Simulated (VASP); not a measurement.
Set up this calculation in VASP 6.6.1, as the native input.

* Task: single point
* Functional: PBE
* Potentials or basis: VASP PAW PBE potentials, release 64 (Pt)
* Cutoff: 520 eV
* k mesh: 16 × 16 × 1
* Occupations: gaussian, width 0.1 eV
* Spin: no spin polarisation
* Dipole correction: yes
* Further INCAR settings: ALGO = Normal; EDIFF = 1e-07; NBANDS = 55

The structure of Pt lies in POSCAR:

```
Pt
1.0
    2.7746870094      0.0000000000      0.0000000000
    1.3873435047      2.4029494377      0.0000000000
    0.0000000000      0.0000000000     33.1241796504
Pt
9
Direct
    0.0000000000      0.0000000000      0.2191004332
    0.3333333333      0.3333333333      0.2899365571
    0.6666666667      0.6666666667      0.3599172095
    0.0000000000      0.0000000000      0.4298445555
    0.3333333333      0.3333333333      0.5000000767
    0.6666666667      0.6666666667      0.5701556448
    0.0000000000      0.0000000000      0.6400828483
    0.3333333333      0.3333333333      0.7100633700
    0.6666666667      0.6666666667      0.7808993048
```

The input as run:

INCAR

```
SYSTEM = Pt
PREC = Accurate
ENCUT = 520
EDIFF = 1E-7
ISMEAR = 0
SIGMA = 0.1
LREAL = .FALSE.
LASPH = .TRUE.
NELM = 100
ALGO = Normal
ISIF = 2
LWAVE = .FALSE.
LCHARG = .TRUE.
LDIPOL = .TRUE.
IDIPOL = 3
DIPOL = 0.5 0.5 0.500
GGA = PE
LELF = .TRUE.
LVHAR = .TRUE.
LVACPOTAV = .TRUE.
NBANDS = 55
```

KPOINTS

```
regular mesh
0
G
  16 16 1
  0 0 0
```

Potentials or basis: VASP PAW PBE potentials, release 64 (Pt).

Run with:

```sh
$ cat potpaw_PBE.64/Pt/POTCAR > POTCAR
$ mpirun -np 1 vasp_std > vasp.out
```

Results of the run:

```json
{
  "Largest force": "0.022 eV/Å",
  "Band gap on the k mesh": "zero (bands 45 and 46 overlap by 1.57 eV)"
}
```

Caveat: spin-orbit coupling is left out, which moves the levels of the heavy elements.

Wall time 14 min on 1 thread of Intel(R) Xeon(R) Platinum 8259CL CPU @ 2.50GHz (Skylake/Cascade Lake) (shared host), peak memory 0.53 GiB.
